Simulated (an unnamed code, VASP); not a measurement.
## Ba in VASP and in the unnamed code

INCAR

```
SYSTEM = Ba
PREC = Accurate
ENCUT = 400
EDIFF = 1E-6
ISMEAR = 1
SIGMA = 0.1
LREAL = .FALSE.
LASPH = .TRUE.
NELM = 120
ALGO = Normal
ISIF = 2
LWAVE = .FALSE.
LCHARG = .FALSE.
LDIPOL = .TRUE.
IDIPOL = 3
DIPOL = 0.5 0.5 0.500
GGA = PS
NBANDS = 44
GGA_COMPAT = .FALSE.
NELMDL = -8
```

Contents of KPOINTS:

```
regular mesh
0
G
  8 8 1
  0 0 0
```

Contents of POSCAR:

```
Ba
1.0
    4.8798185640      0.0000000000      0.0000000000
    2.4399092820      3.4505527970      0.0000000000
    0.0000000000      0.0000000000     40.7033167840
Ba
7
Direct
    0.0000000000      0.0000000000      0.2456802244
    0.5000000000      0.0000000000      0.3304534829
    0.0000000000      0.0000000000      0.4152267415
    0.5000000000      0.0000000000      0.5000000000
    0.0000000000      0.0000000000      0.5847732585
    0.5000000000      0.0000000000      0.6695465171
    0.0000000000      0.0000000000      0.7543197756
```

Input for the unnamed code:

```yaml
crystal:
  lattice:
    - [4.879818564, 0.0, 0.0]
    - [2.439909282, 3.450552797, 0.0]
    - [0.0, 0.0, 40.703316784]
  atoms:
    - { symbol: Ba, position: [0.0, 0.0, 0.2456802244] }
    - { symbol: Ba, position: [0.5, 0.0, 0.3304534829] }
    - { symbol: Ba, position: [0.0, 0.0, 0.4152267415] }
    - { symbol: Ba, position: [0.5, 0.0, 0.5] }
    - { symbol: Ba, position: [0.0, 0.0, 0.5847732585] }
    - { symbol: Ba, position: [0.5, 0.0, 0.6695465171] }
    - { symbol: Ba, position: [0.0, 0.0, 0.7543197756] }
kpoints:
  mp_grid: { grid: [8, 8, 1] }
scf:
  occupations: { method: cold, width: 0.1 }
hamiltonian:
  xc: pbesol
  pseudopotentials: { kind: paw, paw: { folder: soft_1 } }
output:
  forces: true
  stress: false
  populations: false
efield:
  axis: 3
  dipole_correction: true
```

Alike in both runs: task single point; functional PBEsol; k mesh 8 × 8 × 1; no spin polarisation.

```csv
,VASP,unnamed code
version,VASP 6.6.1,unnamed code
potentials or method,"VASP PAW PBE potentials, release 64 (Ba_sv)","plane-wave PAW, scalar-relativistic"
plane-wave cutoff (eV),400,420
occupations,"methfessel-paxton of order 1, width 0.1 eV","cold, width 0.1 eV"
valence electrons in the cell,70,70
```

VASP gave:

- rms of the force components (eV/Å): 0.021

**Question.** Which values does the unnamed code return?

**Answer.** rms of the force components (eV/Å): 0.023.

VASP's potentials were made for PBE, not for PBEsol, and the unnamed code warns of the same on its side. Atom by atom the forces differ by 0.003 eV/Å (rms over components).

Spin-orbit coupling is off throughout.

Cost of the runs:

|  | VASP | unnamed code |
| --- | --- | --- |
| wall time | not given | 27 s |
| run on | 1 core | 4 threads |
| processor | AMD EPYC 9755 | Arm Neoverse V1 |
| launch command | `mpirun -np 1 vasp_std > vasp.out` | `dft run input.yaml --threads 4 --pin off --max-ram 10240MiB --backend cpu --events-out ev --progress --plain --runs-dir out` |

Each run was timed once on a shared host, so it is rough. A run may also have computed things that aren't shown. The unnamed code was a development build. These times show the scale of the cost.
